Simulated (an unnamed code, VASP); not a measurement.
# InW4: VASP beside the unnamed code

```
CELL_PARAMETERS angstrom
5.34437 0.00000 0.00000
-2.67218 4.62836 0.00000
0.00000 0.00000 4.96472
ATOMIC_POSITIONS crystal
In 0.00000 0.00000 0.00000
W 0.50000 0.00000 0.00000
W 0.00000 0.50000 0.00000
W 0.50000 0.50000 0.00000
W 0.00000 0.00000 0.50000
```

Alike in both runs: functional PBE; k mesh 6 × 6 × 4; occupations gaussian, width 0.1 eV; no spin polarisation.

The unnamed code relaxed the structure, and its values are those at the end. VASP's run is a single point on that final structure, the one shown.

|  | VASP | unnamed code |
| --- | --- | --- |
| version | VASP 6.6.1 | unnamed code |
| potentials or method | VASP PAW PBE potentials, release 64 (In_d, W_sv) | scalar-relativistic, plane waves, PAW |
| plane-wave cutoff (eV) | 520 | 420 |
| valence electrons in the cell | 69 | 69 |

The unnamed code gave:

| Item | Value |
| --- | --- |
| gap on the k mesh at the Fermi level (eV) | none |
| pressure (GPa) | -0.1 |

**Question.** Estimate VASP's values.

**Answer.** gap on the k mesh at the Fermi level (eV): none; pressure (GPa): 0.2.

A gap of «none» marks a metal or a gap that the smearing closes.

Neither program's run includes spin-orbit coupling.

Cost of the runs:

- unnamed code: 65 s of wall time on 1 thread of an Intel Xeon at 2.7 GHz, started by `dft run input.yaml --threads 1 --pin off --max-ram 2560MiB --backend cpu --events-out ev --progress --plain --runs-dir out`.

Each run was timed once on a shared host, so it is rough. The unnamed code's time covers its whole relaxation, of 10 steps. The unnamed code was a development build.
